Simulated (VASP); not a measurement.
# InSe (R3m) in VASP: single point with PBE

Aim: the single point of InSe with PBE.

Everything below comes from runs of VASP 6.6.1. Logs are shortened: lines on timing, memory, paths and dates and some standing lists are left out, and cuts for length are marked.

**Experimental background.**

“The Interaction of Hydrogen with the van der Waals Crystal γ-InSe”, 2020, pmc:7321205 reports, for a bulk crystal of InSe at 300 K: band gap 1.25 eV.

The runs below are set against these values where they give the same quantity.

### Step 1. The cell of the first run

The structure is trigonal, space group R3m (No. 160). Conventional cell: a = 4.088 Å, b = 4.088 Å, c = 27.784 Å, α = 90.00°, β = 90.00°, γ = 120.00°. Within 3.5 Å of In (site symmetry 3m) lie 3 Se at 2.68 Å and 1 In at 2.83 Å. In (site symmetry 3m) has 3 Se at 2.68 Å and 1 In at 2.83 Å within 3.5 Å. Se (site symmetry 3m) has 3 In at 2.68 Å within 3.5 Å. Within 3.5 Å of Se (site symmetry 3m) lie 3 In at 2.68 Å.

### Step 2. Single point, PBE

INCAR

```
ALGO = Normal ; EDIFF = 1E-6
ENCUT = 500 ; GGA = PE
GGA_COMPAT = F ; ISIF = 2
ISMEAR = 0 ; LASPH = T
LCHARG = F ; LREAL = F
LWAVE = F ; NBANDS = 27
NELM = 120 ; PREC = Accurate
SIGMA = 0.01
```

KPOINTS

```
k-points
0
Gamma
  9 9 9
```

POSCAR

```
InSe
1.0
    2.0442039055      1.1802216751      9.2614390798
   -2.0442039055      1.1802216751      9.2614390798
    0.0000000000     -2.3604433502      9.2614390798
In Se
2 2
Direct
    0.0048169815      0.0048169815      0.0048169815
    0.1065144215      0.1065144215      0.1065144215
    0.6257009952      0.6257009952      0.6257009952
    0.8189676018      0.8189676018      0.8189676018
```

Potentials or basis: VASP PAW PBE potentials, release 64 (In_d, Se).

Command:

```bash
$ cat potpaw_PBE.64/In_d/POTCAR potpaw_PBE.64/Se/POTCAR > POTCAR
$ mpirun -np 1 vasp_std > vasp.out
```

OUTCAR:

```text
EDIFF = 1E-6
   ENCUT = 500
   GGA = PE
   ISIF = 2
   ISMEAR = 0
   LASPH = T
   LREAL = F
   NELM = 120
   PREC = Accurate

 ion  position               nearest neighbor table
   1  0.005  0.005  0.005-   3 2.68   3 2.68   3 2.68   2 2.83
   2  0.107  0.107  0.107-   4 2.68   4 2.68   4 2.68   1 2.83
   3  0.626  0.626  0.626-   1 2.68   1 2.68   1 2.68
   4  0.819  0.819  0.819-   2 2.68   2 2.68   2 2.68

  LATTYP: Found a trigonal (rhomboedric) cell.
 ALAT       =     9.5575073444
 COS(alpha) =     0.9085067316

  Lattice vectors:

 A1 = (   2.0442039055,   1.1802216751,   9.2614390798)
 A2 = (  -2.0442039055,   1.1802216751,   9.2614390798)
 A3 = (   0.0000000000,  -2.3604433502,   9.2614390798)

Analysis of symmetry for initial positions (statically):
=====================================================================
 Subroutine PRICEL returns:
 Original cell was already a primitive cell.

 Routine SETGRP: Setting up the symmetry group for a
 trigonal (rhombohedral) supercell.

 Subroutine GETGRP returns: Found  6 space group operations
 (whereof  6 operations were pure point group operations)
 out of a pool of 12 trial point group operations.

The static configuration has the point symmetry C_3v.

Analysis of symmetry for dynamics (positions and initial velocities):
=====================================================================
 Subroutine PRICEL returns:
 Original cell was already a primitive cell.

 Routine SETGRP: Setting up the symmetry group for a
 trigonal (rhombohedral) supercell.

 Subroutine GETGRP returns: Found  6 space group operations
 (whereof  6 operations were pure point group operations)
 out of a pool of 12 trial point group operations.

The dynamic configuration has the point symmetry C_3v.

 Subroutine INISYM returns: Found  6 space group operations
 (whereof  6 operations are pure point group operations),
 and found     1 'primitive' translations

----------------------------------------------------------------------------------------

                                     Primitive cell

  volume of cell :     134.0657

  direct lattice vectors                    reciprocal lattice vectors
[... 88 lines left out ...]
   LASPH  =      T    aspherical Exc in radial PAW
   ENCUT  =  500.0 eV  36.75 Ry    6.06 a.u.  17.43 17.43 17.43*2*pi/ulx,y,z
   NELM   =    120;   NELMIN=  2; NELMDL= -5     # of ELM steps
   EDIFF  = 0.1E-05   stopping-criterion for ELM
   LREAL  =      F    real-space projection
   EDIFFG = 0.1E-04   stopping-criterion for IOM
   NSW    =      0    number of steps for IOM
   IBRION =     -1    ionic relax: 0-MD 1-quasi-New 2-CG
   NFREE  =      0    steps in history (QN), initial steepest desc. (CG)
   ISIF   =      2    stress and relaxation
   ISYM   =      2    0-nonsym 1-usesym 2-fastsym
   POTIM  = 0.5000    time-step for ionic-motion
   TEBEG  =    0.0;   TEEND  =   0.0 temperature during run
   PSTRESS=    0.0 pullay stress
   NELECT =      38.0000    total number of electrons
   NUPDOWN=      -1.0000    fix difference up-down
   EMIN   =  10.00;   EMAX   =-10.00  energy-range for DOS
   EFERMI =   0.00;   METHOD = LEGACY
   ISMEAR =     0;   SIGMA  =   0.01  broadening in eV -4-tet -1-fermi 0-gaus
   EFERMI_NEDOS =   21; number of points for ismear=-14 and -15
   IALGO  =     38    algorithm
   IMIX   =      4    mixing-type and parameters
     AMIX     =   0.40;   BMIX     =  1.00
     AMIX_MAG =   1.60;   BMIX_MAG =  1.00
  volume/ion in A,a.u.               =      33.52       226.18
  Fermi-wavevector in a.u.,A,eV,Ry     =   1.075384  2.032181 15.734464  1.156450
  Thomas-Fermi vector in A             =   2.211239
   LORBIT       =      0    0 simple, 1 ext, 2 COOP (PROOUT), +10 PAW based schemes
   GGA     = PE    functional components
   LHFCALC =     F    Hartree Fock is set to
   AEXX    =    0.0000 exact exchange contribution
   IVDW    =     0    specifies the selected vdW correction
   LEPSILON=     F    determine dielectric tensor
   LRPA    =     F    only Hartree local field effects (RPA)
 non-spin polarized calculation
 Gauss-broadening in eV      SIGMA  =   0.01
  energy-cutoff  :      500.00
  volume of cell :      134.07
 maximum number of plane-waves:      3439
 NGX is ok and might be reduce to    70

 number of electron      38.0000004 magnetization

 Free energy of the ion-electron system (eV)
  ---------------------------------------------------
  ext. energy  EPLUGINS =         0.00000000
  ---------------------------------------------------
  free energy    TOTEN  =       -14.22468199 eV

  energy without entropy =      -14.22468199  energy(sigma->0) =      -14.22468199

 E-fermi :   2.6311     XC(G=0):  -8.1854

 val. band max:        2.5362505532   @ k =  -0.4444   0.4444   0.4444
 cond. band min:       3.3348900751   @ k =   0.4444   0.4444   0.4444
 fundamental gap:      0.7986395219
 Fermi energy:         2.6311464203

 k-point     1 :       0.0000    0.0000    0.0000
  band No.  band energies     occupation
      1     -11.8321      2.00000
      2     -11.6616      2.00000
      3     -11.6616      2.00000
      4     -11.5868      2.00000
      5     -11.5868      2.00000
      6     -11.5784      2.00000
[... 709 lines left out ...]
     26       9.7272      0.00000
     27      10.2755      0.00000

 [... further k-points ...]

------------------------ aborting loop because EDIFF is reached ----------------------------------------

  FORCE on cell =-STRESS in cart. coord.  units (eV):
  Direction    XX          YY          ZZ          XY          YZ          ZX
  --------------------------------------------------------------------------------------
  -------------------------------------------------------------------------------------
  Total        0.0233471      0.0233471      0.0422672      0.0000000      0.0000000      0.0000000
  in kB        0.2790138      0.2790138      0.5051227      0.0000000      0.0000000      0.0000000
  external PRESSURE =       0.3543834 kB  Pullay stress =       0.0000000 kB

 VOLUME and BASIS-vectors are now :
 -----------------------------------------------------------------------------
  energy-cutoff  :      500.00
  volume of cell :      134.07
      direct lattice vectors                 reciprocal lattice vectors
     2.044203905  1.180221675  9.261439080     0.244593995  0.141216409  0.035991527
    -2.044203905  1.180221675  9.261439080    -0.244593995  0.141216409  0.035991527
     0.000000000 -2.360443350  9.261439080     0.000000000 -0.282432818  0.035991527

 POSITION                                       TOTAL-FORCE (eV/Angst)
 -----------------------------------------------------------------------------------
      0.00000      0.00000      0.13384         0.000000      0.000000      0.013656
      0.00000      0.00000      2.95943         0.000000      0.000000     -0.013476
      0.00000      0.00000     17.38467         0.000000      0.000000     -0.014814
      0.00000      0.00000     22.75446         0.000000      0.000000      0.014633
 -----------------------------------------------------------------------------------
    total drift:                               -0.000000      0.000000      0.000624

  FREE ENERGIE OF THE ION-ELECTRON SYSTEM (eV)
  ---------------------------------------------------
  free  energy   TOTEN  =       -14.2246819906 eV

  energy  without entropy=      -14.2246819906  energy(sigma->0) =      -14.22468199
```

OSZICAR:

```text
N       E                     dE             d eps       ncg     rms          rms(c)
DAV:   1     0.327438419077E+03    0.32744E+03   -0.16572E+04  4590   0.145E+03
DAV:   2     0.245750385239E+02   -0.30286E+03   -0.29350E+03  4636   0.362E+02
DAV:   3    -0.129809697487E+02   -0.37556E+02   -0.37049E+02  5822   0.141E+02
DAV:   4    -0.146253049001E+02   -0.16443E+01   -0.16398E+01  5417   0.318E+01
DAV:   5    -0.146940765619E+02   -0.68772E-01   -0.68759E-01  7048   0.616E+00    0.611E+00
DAV:   6    -0.142334911419E+02    0.46059E+00   -0.92956E-01  6360   0.148E+01    0.379E+00
DAV:   7    -0.142238670994E+02    0.96240E-02   -0.36648E-01  6316   0.376E+00    0.124E+00
DAV:   8    -0.142231141851E+02    0.75291E-03   -0.30069E-02  6888   0.185E+00    0.516E-01
DAV:   9    -0.142244460901E+02   -0.13319E-02   -0.61756E-03  5689   0.672E-01    0.154E-01
DAV:  10    -0.142245141476E+02   -0.68057E-04   -0.41928E-04  6084   0.161E-01    0.819E-02
DAV:  11    -0.142246790868E+02   -0.16494E-03   -0.24700E-04  5576   0.116E-01    0.276E-02
DAV:  12    -0.142246753620E+02    0.37247E-05   -0.19421E-05  6971   0.407E-02    0.158E-02
DAV:  13    -0.142246802794E+02   -0.49173E-05   -0.90934E-06  4400   0.178E-02    0.697E-03
DAV:  14    -0.142246818852E+02   -0.16059E-05   -0.36472E-06  4283   0.203E-02    0.284E-03
DAV:  15    -0.142246819906E+02   -0.10538E-06   -0.32972E-07  3315   0.759E-03
   1 F= -.14224682E+02 E0= -.14224682E+02  d E =-.361128E-43
```

stdout:

```text
POSCAR found type information on POSCAR InSe
 POSCAR found :  2 types and       4 ions
 scaLAPACK will be used
 LDA part: xc-table for (Slater+PW92), standard interpolation
 POSCAR, INCAR and KPOINTS ok, starting setup
 FFT: planning ... GRIDC
 FFT: planning ... GRID_SOFT
 FFT: planning ... GRID
 WAVECAR not read
 entering main loop
```

Wall time 34 min (1 thread of Oxide Virtual Turin-like, shared host); peak memory 0.76 GiB.

What came out:

* Free energy: -14.2247 eV
* Pressure: 0.0 GPa
* Largest force: 0.015 eV/Å
* Band gap on the k mesh: 0.80 eV (least direct gap 0.80 eV)

Forces on the atoms (eV/Å):
```
In   0.000  0.000  0.014
In   0.000  0.000 -0.013
Se   0.000  0.000 -0.015
Se   0.000  0.000  0.015
```

Caveat: spin-orbit coupling is left out, which moves the levels of the heavy elements.

### Step 3. How close it comes

Step 2. Against the measured gap of InSe, 1.25 eV (300 K; “The Interaction of Hydrogen with the van der Waals Crystal γ-InSe”, 2020, pmc:7321205), the calculated 0.80 eV is off by -0.45 eV. Spin-orbit coupling on In, Se is left out. The value is that of PBE on a finite k mesh, which can miss the band edges, without temperature or zero-point motion. Semilocal functionals fall short of measured gaps as a rule.
